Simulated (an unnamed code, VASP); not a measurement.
# One calculation of Si, two programs

INCAR

```
  PREC = Accurate
  ENCUT = 600
  EDIFF = 1E-7
  ISMEAR = 0
  SIGMA = 0.1
  LREAL = False
  LASPH = True
  NELM = 100
  ALGO = Fast
  ISIF = 3
  LWAVE = False
  LCHARG = False
  GGA = PE
  IBRION = 2
  NSW = 100
  EDIFFG = -0.01
```

The input KPOINTS:

```
Automatic mesh
0
Gamma
  12 12 2
```

File POSCAR:

```
Si
1.0
    3.8980966268      0.0000000000      0.0000000000
   -1.9490483134      3.3758507052      0.0000000000
    0.0000000000      0.0000000000     27.6056124829
Si
12
Direct
    0.6666666667      0.3333333333      0.6306984981
    0.6666666667      0.3333333333      0.1542660443
    0.6666666667      0.3333333333      0.3457339557
    0.6666666667      0.3333333333      0.8693015019
    0.0000000000      0.0000000000      0.2500000000
    0.3333333333      0.6666666667      0.8457339557
    0.0000000000      0.0000000000      0.7500000000
    0.6666666667      0.3333333333      0.2500000000
    0.3333333333      0.6666666667      0.3693015019
    0.3333333333      0.6666666667      0.7500000000
    0.3333333333      0.6666666667      0.1306984981
    0.3333333333      0.6666666667      0.6542660443
```

Input for the unnamed code:

```yaml
crystal:
  lattice:
    - [3.8980966268, 0.0, 0.0]
    - [-1.9490483134, 3.3758507052, 0.0]
    - [0.0, 0.0, 27.6056124829]
  atoms:
    - { symbol: Si, position: [0.6666666667, 0.3333333333, 0.6306984981] }
    - { symbol: Si, position: [0.6666666667, 0.3333333333, 0.1542660443] }
    - { symbol: Si, position: [0.6666666667, 0.3333333333, 0.3457339557] }
    - { symbol: Si, position: [0.6666666667, 0.3333333333, 0.8693015019] }
    - { symbol: Si, position: [0.0, 0.0, 0.25] }
    - { symbol: Si, position: [0.3333333333, 0.6666666667, 0.8457339557] }
    - { symbol: Si, position: [0.0, 0.0, 0.75] }
    - { symbol: Si, position: [0.6666666667, 0.3333333333, 0.25] }
    - { symbol: Si, position: [0.3333333333, 0.6666666667, 0.3693015019] }
    - { symbol: Si, position: [0.3333333333, 0.6666666667, 0.75] }
    - { symbol: Si, position: [0.3333333333, 0.6666666667, 0.1306984981] }
    - { symbol: Si, position: [0.3333333333, 0.6666666667, 0.6542660443] }
basis:
  ecutwfc: 420
kpoints:
  mp_grid: { grid: [12, 12, 2] }
hamiltonian:
  xc: pbe
scf:
  occupations: { method: gaussian, width: 0.1 }
output:
  forces: true
  stress: true
  eigenvalues: true
relax:
  adjacent_minimum: "off"
  f_tol: 0.01
  max_steps: 80
  cell: { stress_tol: 0.05 }
```

Alike in both runs: task relaxation of cell and atoms; functional PBE; k mesh 12 × 12 × 2; occupations gaussian, width 0.1 eV; no spin polarisation.

|  | VASP | unnamed code |
| --- | --- | --- |
| version | VASP 6.6.1 | unnamed code |
| potentials or method | VASP PAW PBE potentials, release 64 (Si) | scalar-relativistic, plane waves, PAW |
| plane-wave cutoff (eV) | 600 | 420 |
| valence electrons in the cell | 48 | 48 |

|  | VASP | unnamed code | unnamed code less VASP |
| --- | --- | --- | --- |
| gap on the k mesh at the Fermi level, each at its own relaxed structure (eV) | none | none | - |
| relaxed volume (Å³/atom) | 31.00 | 30.19 | -0.810 |
| relaxed length of the cell vector where the two differ most in proportion (Å) | 28.392 | 27.640 | -0.7520 |

A gap of «none» marks a metal or a gap that the smearing closes.

How long it took:

- unnamed code: 93 s of wall time on 1 thread of an AMD EPYC 9R45 (Zen 5), started by `dft run input.yaml --threads 1 --pin off --max-ram 2560MiB --backend cpu --events-out ev --progress --plain --runs-dir out`.

Each time is that of a single run on a shared host, so it is rough. The unnamed code's time covers its whole relaxation, of 6 steps. The unnamed code was a development build.
